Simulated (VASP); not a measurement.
Wanted: the native input for a VASP 6.6.1 run.

```yaml
Task: relaxation of cell and atoms
Functional: PBEsol
Potentials_or_basis: VASP PAW PBE potentials, release 64 (Li_sv)
Cutoff: 600 eV
k_mesh: 16 × 16 × 16
Occupations: gaussian, width 0.1 eV
Spin: no spin polarisation
Dipole_correction: no
Further_INCAR_settings: ALGO = Normal; EDIFF = 1e-07; IBRION = 2; EDIFFG = -0.005; NSW = 100; ISIF = 3
```

The structure of Li lies in POSCAR:

```
Li
1.0
    0.0000000000      2.1668323349      2.1668323349
    2.1668323349      0.0000000000      2.1668323349
    2.1668323349      2.1668323349      0.0000000000
Li
1
Direct
    0.0000000000      0.0000000000      0.0000000000
```

This isn't the form of Li at room conditions, which is bcc.

One way to write it, as run:

INCAR

```
SYSTEM = Li
  ALGO = Normal
  EDIFF = 1E-7
  EDIFFG = -0.005
  ENCUT = 600
  GGA = PS
  IBRION = 2
  ISIF = 3
  ISMEAR = 0
  LASPH = .TRUE.
  LCHARG = .FALSE.
  LREAL = .FALSE.
  LWAVE = .FALSE.
  NELM = 100
  NSW = 100
  PREC = Accurate
  SIGMA = 0.1
```

KPOINTS

```
k-points
0
G
  16 16 16
  0 0 0
```

Potentials or basis: VASP PAW PBE potentials, release 64 (Li_sv).

Launch:

```sh
$ cat potpaw_PBE.64/Li_sv/POTCAR > POTCAR
$ mpirun -np 1 vasp_std > vasp.out
```

Results of the run:

| Property | Result |
| --- | --- |
| Relaxed volume | 20.00 Å³/atom |
| Relaxed cell | a = 3.047 Å, b = 3.047 Å, c = 3.047 Å, α = 60.00°, β = 60.00°, γ = 60.00° |
| Space group after relaxing (to 0.1 Å) | Fm-3m (No. 225) |
| Energy gained by relaxing | 0.3 meV/atom |
| Ionic steps | 3 |
| Pressure after relaxing | 0.0 GPa |
| Band gap on the k mesh | zero (an odd number of electrons rules out a gap without spin polarisation) |

Caveat: the cutoff is under 1.25 times the usual one of these potentials, so pressure, stress and relaxed cells hold a basis-set (Pulay) error; the PAW data sets were made with another functional, which shifts forces and pressure a little.

Run time: 16 s on 1 thread of Intel(R) Xeon(R) Platinum 8259CL CPU @ 2.50GHz (Skylake/Cascade Lake), on a shared host, peak memory 0.13 GiB.
